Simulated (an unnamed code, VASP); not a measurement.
# Au in VASP and in the unnamed code

Contents of INCAR:

```
ALGO = Normal
EDIFF = 1E-8
ENCUT = 400
GGA = PE
GGA_COMPAT = False
ISIF = 2
ISMEAR = -1
LASPH = True
LCHARG = False
LEFG = True
LREAL = False
LWAVE = False
NBANDS = 18
NELM = 120
PREC = Accurate
SIGMA = 0.03
```

KPOINTS

```
k-points
0
Gamma
  14 14 8
```

File POSCAR:

```
Au
1.0
    2.8999984104      0.0000000000      0.0000000000
   -1.4499992052      2.5114722944      0.0000000000
    0.0000000000      0.0000000000      4.7824000000
Au
2
Direct
    0.3333333333      0.6666666667      0.7500000000
    0.6666666667      0.3333333333      0.2500000000
```

Input for the unnamed code:

```yaml
crystal:
  lattice:
    - [2.8999984104, 0.0, 0.0]
    - [-1.4499992052, 2.5114722944, 0.0]
    - [0.0, 0.0, 4.7824]
  atoms:
    - { symbol: Au, position: [0.3333333333, 0.6666666667, 0.75] }
    - { symbol: Au, position: [0.6666666667, 0.3333333333, 0.25] }
kpoints:
  mp_grid: { grid: [14, 14, 8] }
scf:
  occupations: { method: fermi_dirac, width: 0.03 }
hamiltonian:
  xc: pbe
  pseudopotentials: { kind: all_electron, datasets: crystal }
output:
  forces: true
  stress: true
  eigenvalues: true
  efg: { contact_densities: true }
```

Change from the starting cell: zz strain of -2 %, crystal datasets.

Alike in both runs: task electric field gradients; functional PBE; k mesh 14 × 14 × 8; occupations fermi-dirac, width 0.03 eV; no spin polarisation.

```csv
,VASP,unnamed code
version,VASP 6.6.1,unnamed code
potentials or method,"VASP PAW PBE potentials, release 64 (Au), cutoff 400 eV","all-electron PAW with datasets made for the crystal, scalar-relativistic"
```

```csv
,VASP,unnamed code,unnamed code less VASP
pressure (GPa),4.9,5.0,+0.19
"traceless stress, the component that is largest in VASP (GPa)",0.59,0.63,+0.035
size of Vzz on the site where it differs most (V/Å²),6.8,3.0,-3.74
```

The unnamed code ran all-electron here, and VASP with PAW potentials.

Neither program's run includes spin-orbit coupling.

How long it took:

|  | VASP | unnamed code |
| --- | --- | --- |
| wall time | not given | 24 s |
| run on | 1 core | 1 thread |
| processor | Intel Xeon 8259CL | Intel Xeon Platinum 8175M (Skylake/Cascade Lake) |
| launch command | `mpirun -np 1 vasp_std > vasp.out` | `dft run input.yaml --threads 1 --pin off --max-ram 3072MiB --backend cpu --events-out ev --progress --plain --runs-dir out` |

Each time is that of a single run on a host shared with other jobs, which can slow it. A run may also have computed things that aren't shown. The unnamed code was a development build.
